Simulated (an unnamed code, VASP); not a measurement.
**AlGaN2: VASP beside the unnamed code**

```xyz
4
Lattice="2.8515 0.0000 0.0000 0.0000 2.8515 0.0000 0.0000 0.0000 4.8136" Properties=species:S:1:pos:R:3 pbc="T T T"
Al    1.4258    1.4258    2.4068
Ga    0.0000    0.0000    0.0000
N     1.4258    0.0000    3.5706
N     0.0000    1.4258    1.2431
```

Alike in both runs: functional LDA; k mesh 8 × 8 × 6; occupations gaussian, width 0.05 eV; no spin polarisation.

The unnamed code relaxed the structure, and its values are those at the end. VASP's run is a single point on that final structure, the one shown.

```csv
,VASP,unnamed code
version,VASP 6.6.1,unnamed code
potentials or method,"VASP PAW LDA potentials, release 64 (Al, Ga_d, N_h)","scalar-relativistic, plane waves, PAW"
plane-wave cutoff (eV),1330,520
valence electrons in the cell,26,26
```

|  | VASP | unnamed code | unnamed code less VASP |
| --- | --- | --- | --- |
| gap on the k mesh at the Fermi level (eV) | 2.59 | 2.60 | +0.016 |
| least direct gap on the mesh (eV) | 3.12 | 3.11 | -0.011 |
| pressure (GPa) | 19.0 | 17.9 | -1.10 |
| rms of the force components (eV/Å) | 0.016 | 0.000 | -0.0155 |

The unnamed code warns that its potentials were made for another functional, while VASP's fit it. LDA's correlation is that of Perdew and Zunger in VASP and of Perdew and Wang (1992) in the unnamed code. The unnamed code's warnings: stress scf threshold loose.

Time and hardware:

- unnamed code: 14 s of wall time on 1 thread of an AMD EPYC 7R43 (Zen 3), started by `dft run input.yaml --threads 1 --pin off --max-ram 2048MiB --backend cpu --events-out ev --progress --plain --runs-dir out`.

Each run was timed once on a shared host, so it is rough. The unnamed code's time covers its whole relaxation, of 4 steps. The unnamed code was a development build. These times show the scale of the cost.
